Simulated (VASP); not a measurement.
Crystal: Zn3GeO.

```
Zn Ge O
1.0
     4.28129    0.00000    0.00000
     0.00000    4.28129    0.00000
     0.00000    0.00000    4.28129
Zn Ge O
3 1 1
Direct
  0.50000 0.50000 0.00000
  0.50000 0.00000 0.50000
  0.00000 0.50000 0.50000
  0.00000 0.00000 0.00000
  0.50000 0.50000 0.50000
```

The cell was generated, and may not be a known phase.

* Program: VASP 6.6.1
* Task: relaxation of cell and atoms
* Functional: PBE
* Potentials or basis: VASP PAW PBE potentials, release 64 (Zn, Ge_d, O)
* Cutoff: 600 eV
* k mesh: 10 × 10 × 10
* Occupations: gaussian, width 0.1 eV
* Spin: no spin polarisation

At the start: pressure -2.5 GPa; volume 15.69 Å³/atom.

Q: How do energy, volume and symmetry change on relaxing?

A: Over 3 steps the energy falls by 4.1 meV/atom and the volume is 15.18 Å³/atom (-3.3 %); space group Pm-3m (No. 221, to 0.1 Å) before and after.

The path:
```csv
step,energy change (eV),largest force (eV/Å),pressure (GPa),volume (Å³)
1,0.0000,0.0000,-2.50,78.47
2,-0.0206,0.0000,0.22,75.72
3,-0.0207,0.0000,0.00,75.92
```

Final structure:
```xyz
5
Lattice="4.2344 0.0000 0.0000 0.0000 4.2344 0.0000 0.0000 0.0000 4.2344" Properties=species:S:1:pos:R:3 pbc="T T T"
Zn    2.1172    2.1172    0.0000
Zn    2.1172    0.0000    2.1172
Zn    0.0000    2.1172    2.1172
Ge    0.0000    0.0000    0.0000
O     2.1172    2.1172    2.1172
```

Cost: the PBE cell relaxation behind this (5 atoms in its input) took 6 min (wall time) on one MPI rank of Intel Xeon 8259CL. Command: `mpirun -np 1 vasp_std > vasp.out`. The host was shared with other jobs, which can slow a run.
